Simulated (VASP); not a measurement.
# Cr (I4/mmm) in VASP: a series of runs, part 2 of 2

VASP 6.6.1.

**3. Single point, PBE (strain +0.040 along x and y, +0.080 along z)**

Input file INCAR:

```
SYSTEM = Cr
  ALGO = Fast
  EDIFF = 1E-6
  ENCUT = 520
  GGA = PE
  ISIF = 2
  ISMEAR = 0
  LASPH = .TRUE.
  LCHARG = .FALSE.
  LREAL = .FALSE.
  LWAVE = .FALSE.
  NBANDS = 12
  NELM = 60
  PREC = Accurate
  SIGMA = 0.15
```

Input file KPOINTS:

```
k-points
0
G
  24 24 24
  0 0 0
```

Input file POSCAR:

```
Cr
1.0
   -1.4996280000      1.4996280000      1.5573060000
    1.4996280000     -1.4996280000      1.5573060000
    1.4996280000      1.4996280000     -1.5573060000
Cr
1
Direct
    0.0000000000      0.0000000000      0.0000000000
```

Potentials or basis: VASP PAW PBE potentials, release 64 (Cr_pv).

Run with:

```console
$ cat potpaw_PBE.64/Cr_pv/POTCAR > POTCAR
$ mpirun -np 1 vasp_std > vasp.out
```

OUTCAR:

```text
SYSTEM = Cr
   EDIFF = 1E-6
   ENCUT = 520
   GGA = PE
   ISIF = 2
   ISMEAR = 0
   LASPH = .TRUE.
   LREAL = .FALSE.
   NELM = 60
   PREC = Accurate

 ion  position               nearest neighbor table
   1  0.000  0.000  0.000-

  LATTYP: Found a body centered tetragonal cell.
 ALAT       =     2.9992560000
 C/A-ratio  =     1.0384615385

  Lattice vectors:

 A1 = (  -1.4996280000,   1.4996280000,   1.5573060000)
 A2 = (   1.4996280000,  -1.4996280000,   1.5573060000)
 A3 = (   1.4996280000,   1.4996280000,  -1.5573060000)

Analysis of symmetry for initial positions (statically):
=====================================================================
 Subroutine PRICEL returns:
 Original cell was already a primitive cell.

 Routine SETGRP: Setting up the symmetry group for a
 body centered tetragonal supercell.

 Subroutine GETGRP returns: Found 16 space group operations
 (whereof 16 operations were pure point group operations)
 out of a pool of 16 trial point group operations.

The static configuration has the point symmetry D_4h.

Analysis of symmetry for dynamics (positions and initial velocities):
=====================================================================
 Subroutine PRICEL returns:
 Original cell was already a primitive cell.

 Routine SETGRP: Setting up the symmetry group for a
 body centered tetragonal supercell.

 Subroutine GETGRP returns: Found 16 space group operations
 (whereof 16 operations were pure point group operations)
 out of a pool of 16 trial point group operations.

The dynamic configuration has the point symmetry D_4h.

 Subroutine INISYM returns: Found 16 space group operations
 (whereof 16 operations are pure point group operations),
 and found     1 'primitive' translations

----------------------------------------------------------------------------------------

                                     Primitive cell

  volume of cell :      14.0088

  direct lattice vectors                    reciprocal lattice vectors
    -1.499628000  1.499628000  1.557306000     0.000000000  0.333416021  0.321067279
     1.499628000 -1.499628000  1.557306000     0.333416021  0.000000000  0.321067279
     1.499628000  1.499628000 -1.557306000     0.333416021  0.333416021  0.000000000

  length of vectors
     2.631153788  2.631153788  2.631153788     0.462871948  0.462871948  0.471521458

  position of ions in fractional coordinates (direct lattice)
     0.000000000  0.000000000  0.000000000

  ion indices of the primitive-cell ions
   primitive index   ion index
                 1           1

----------------------------------------------------------------------------------------

 KPOINTS: k-points

Automatic generation of k-mesh.
 Grid dimensions read from file:
 generate k-points for:   24   24   24

 Generating k-lattice:

  Cartesian coordinates                     Fractional coordinates (reciprocal lattice)
     0.000000000  0.013892334  0.013377803     0.041666667  0.000000000  0.000000000
     0.013892334  0.000000000  0.013377803     0.000000000  0.041666667  0.000000000
     0.013892334  0.013892334  0.000000000     0.000000000  0.000000000  0.041666667

  Length of vectors
     0.019286331  0.019286331  0.019646727

  Shift w.r.t. Gamma in fractional coordinates (k-lattice)
     0.000000000  0.000000000  0.000000000

 Subroutine IBZKPT returns following result:
 ===========================================

 Found   1063 irreducible k-points:

 Following reciprocal coordinates:
            Coordinates               Weight
  0.000000  0.000000  0.000000      1.000000
  0.041667  0.000000  0.000000      8.000000
  0.083333 -0.000000  0.000000      8.000000
  0.125000  0.000000  0.000000      8.000000
  0.166667 -0.000000  0.000000      8.000000
  0.208333  0.000000 -0.000000      8.000000
[... 16 lines left out ...]
  0.416667  0.041667  0.000000     16.000000
  0.458333  0.041667  0.000000     16.000000
 [... further k-points ...]
   k-points           NKPTS =   1063   k-points in BZ     NKDIM =   1063   number of bands    NBANDS=     12
   number of dos      NEDOS =    301   number of ions     NIONS =      1
   total plane-waves  NPLWV =   8000
   dimension x,y,z NGX =    20 NGY =   20 NGZ =   20
   dimension x,y,z NGXF=    40 NGYF=   40 NGZF=   40
   ions per type =               1
   NGX,Y,Z   is equivalent  to a cutoff of  12.64, 12.64, 12.64 a.u.
   NGXF,Y,Z  is equivalent  to a cutoff of  25.27, 25.27, 25.27 a.u.
 SYSTEM =  Cr
   PREC   = accura    normal or accurate (medium, high low for compatibility)
   ISTART =      0    job   : 0-new  1-cont  2-samecut
   ICHARG =      2    charge: 1-file 2-atom 10-const
   ISPIN  =      1    spin polarized calculation?
   LNONCOLLINEAR =      F non collinear calculations
   LSORBIT =      F    spin-orbit coupling
   LASPH  =      T    aspherical Exc in radial PAW
   ENCUT  =  520.0 eV  38.22 Ry    6.18 a.u.   4.89  4.89  4.89*2*pi/ulx,y,z
   NELM   =     60;   NELMIN=  2; NELMDL= -5     # of ELM steps
   EDIFF  = 0.1E-05   stopping-criterion for ELM
   LREAL  =      F    real-space projection
   EDIFFG = 0.1E-04   stopping-criterion for IOM
   NSW    =      0    number of steps for IOM
   IBRION =     -1    ionic relax: 0-MD 1-quasi-New 2-CG
   NFREE  =      0    steps in history (QN), initial steepest desc. (CG)
   ISIF   =      2    stress and relaxation
   ISYM   =      2    0-nonsym 1-usesym 2-fastsym
   POTIM  = 0.5000    time-step for ionic-motion
   TEBEG  =    0.0;   TEEND  =   0.0 temperature during run
   PSTRESS=    0.0 pullay stress
   NELECT =      12.0000    total number of electrons
   NUPDOWN=      -1.0000    fix difference up-down
   EMIN   =  10.00;   EMAX   =-10.00  energy-range for DOS
   EFERMI =   0.00;   METHOD = LEGACY
   ISMEAR =     0;   SIGMA  =   0.15  broadening in eV -4-tet -1-fermi 0-gaus
   EFERMI_NEDOS =   21; number of points for ismear=-14 and -15
   IALGO  =     68    algorithm
   IMIX   =      4    mixing-type and parameters
     AMIX     =   0.40;   BMIX     =  1.00
     AMIX_MAG =   1.60;   BMIX_MAG =  1.00
  volume/ion in A,a.u.               =      14.01        94.54
  Fermi-wavevector in a.u.,A,eV,Ry     =   1.554777  2.938103 32.889812  2.417333
  Thomas-Fermi vector in A             =   2.658814
   LORBIT       =      0    0 simple, 1 ext, 2 COOP (PROOUT), +10 PAW based schemes
   GGA     = PE    functional components
   LHFCALC =     F    Hartree Fock is set to
   AEXX    =    0.0000 exact exchange contribution
   IVDW    =     0    specifies the selected vdW correction
   LEPSILON=     F    determine dielectric tensor
   LRPA    =     F    only Hartree local field effects (RPA)
 non-spin polarized calculation
 RMM-DIIS sequential band-by-band and
 Gauss-broadening in eV      SIGMA  =   0.15
  energy-cutoff  :      520.00
  volume of cell :       14.01
 maximum number of plane-waves:       396
   NGX =  9   NGY =  9   NGZ =  9

 number of electron      11.9999993 magnetization

 Free energy of the ion-electron system (eV)
  ---------------------------------------------------
  ext. energy  EPLUGINS =         0.00000000
  ---------------------------------------------------
  free energy    TOTEN  =        -9.20834258 eV

  energy without entropy =       -9.19900433  energy(sigma->0) =       -9.20367346

 E-fermi :   8.4399     XC(G=0): -12.5908

 val. band max:        8.4392586479   @ k =  -0.3750   0.3750   0.2917
 cond. band min:       8.4426114106   @ k =  -0.1667   0.2083   0.0833
 fundamental gap:      0.0033527627
 Fermi energy:         8.4398788827

 k-point     1 :       0.0000    0.0000    0.0000
  band No.  band energies     occupation
      1     -34.5089      2.00000
      2     -34.4951      2.00000
      3     -34.4951      2.00000
      4       1.3317      2.00000
      5       7.6704      2.00000
      6       7.6704      2.00000
      7       7.9037      2.00000
      8       9.2114      0.00000
      9       9.4454      0.00000
     10      15.4717      0.00000
     11      28.7517      0.00000
     12      29.4780      0.00000
[... 331 lines left out ...]
 k-point    24 :       0.4583    0.0417    0.0000
  band No.  band energies     occupation
      1     -34.9860      2.00000
      2     -34.6510      2.00000
      3     -34.5034      2.00000
      4       4.9231      2.00000
      5       6.6794      2.00000
      6       8.8327      0.00021
      7       9.1751      0.00000
      8       9.6947      0.00000
      9      10.7046      0.00000
     10      15.4505      0.00000
     11      16.2784      0.00000
     12      24.2237      0.00000

 [... further k-points ...]

------------------------ aborting loop because EDIFF is reached ----------------------------------------

  FORCE on cell =-STRESS in cart. coord.  units (eV):
  Direction    XX          YY          ZZ          XY          YZ          ZX
  --------------------------------------------------------------------------------------
  -------------------------------------------------------------------------------------
  Total       -2.6386676     -2.6386676     -3.3289829      0.0000000      0.0000000     -0.0000000
  in kB     -301.7826270   -301.7826270   -380.7335245      0.0000000      0.0000000     -0.0000000
  external PRESSURE =    -328.0995928 kB  Pullay stress =       0.0000000 kB

 VOLUME and BASIS-vectors are now :
 -----------------------------------------------------------------------------
  energy-cutoff  :      520.00
  volume of cell :       14.01
      direct lattice vectors                 reciprocal lattice vectors
    -1.499628000  1.499628000  1.557306000     0.000000000  0.333416021  0.321067279
     1.499628000 -1.499628000  1.557306000     0.333416021  0.000000000  0.321067279
     1.499628000  1.499628000 -1.557306000     0.333416021  0.333416021  0.000000000

 POSITION                                       TOTAL-FORCE (eV/Angst)
 -----------------------------------------------------------------------------------
      0.00000      0.00000      0.00000         0.000000     -0.000000      0.000000
 -----------------------------------------------------------------------------------
    total drift:                                0.000000     -0.000000      0.000000

  FREE ENERGIE OF THE ION-ELECTRON SYSTEM (eV)
  ---------------------------------------------------
  free  energy   TOTEN  =        -9.2083425791 eV

  energy  without entropy=       -9.1990043312  energy(sigma->0) =       -9.20367346
```

stdout:

```text
POSCAR found type information on POSCAR Cr
 POSCAR found :  1 types and       1 ions
 scaLAPACK will be used
 LDA part: xc-table for (Slater+PW92), standard interpolation
 POSCAR, INCAR and KPOINTS ok, starting setup
 FFT: planning ... GRIDC
 FFT: planning ... GRID_SOFT
 FFT: planning ... GRID
 WAVECAR not read
 entering main loop
WARNING in EDDRMM: call to ZHEGV failed, returncode =   8  4     10
WARNING in EDDRMM: call to ZHEGV failed, returncode =   6  3     10
WARNING in EDDRMM: call to ZHEGV failed, returncode =   6  3     10
```

Run time: 66 s. Hardware: 1 thread of Intel Xeon Platinum 8559C (Emerald Rapids), shared host; peak memory 0.27 GiB.

What came out:

| Item | Value |
| --- | --- |
| Free energy | -9.2083 eV |
| Pressure | -32.8 GPa |
| Band gap on the k mesh | zero (band 6 reaches 10.26 eV, above the bottom of band 7 at 7.87 eV) |

Levels at points of the mesh, in eV from the Fermi level:
| k point | band 4 | band 5 | band 6 | band 7 | band 8 | band 9 |
| --- | --- | --- | --- | --- | --- | --- |
| (0.00, 0.00, 0.00) | -7.11 | -0.77 | -0.77 | -0.54 | 0.77 | 1.01 |
| (0.50, 0.00, 0.00) | -3.55 | -1.77 | 0.69 | 0.73 | 1.14 | 2.13 |
| (0.50, 0.50, 0.00) | -3.55 | -2.05 | 0.97 | 1.03 | 1.22 | 2.16 |
| (0.50, 0.50, 0.50) | -3.30 | -3.21 | 1.82 | 1.87 | 1.87 | 7.03 |

Caveat: the cell differs from its parent crystal (strain +0.040 along x and y, +0.080 along z); the run has no spin polarisation. Spin polarisation is off, so any magnetic state and its effect on volume and gap are missing.
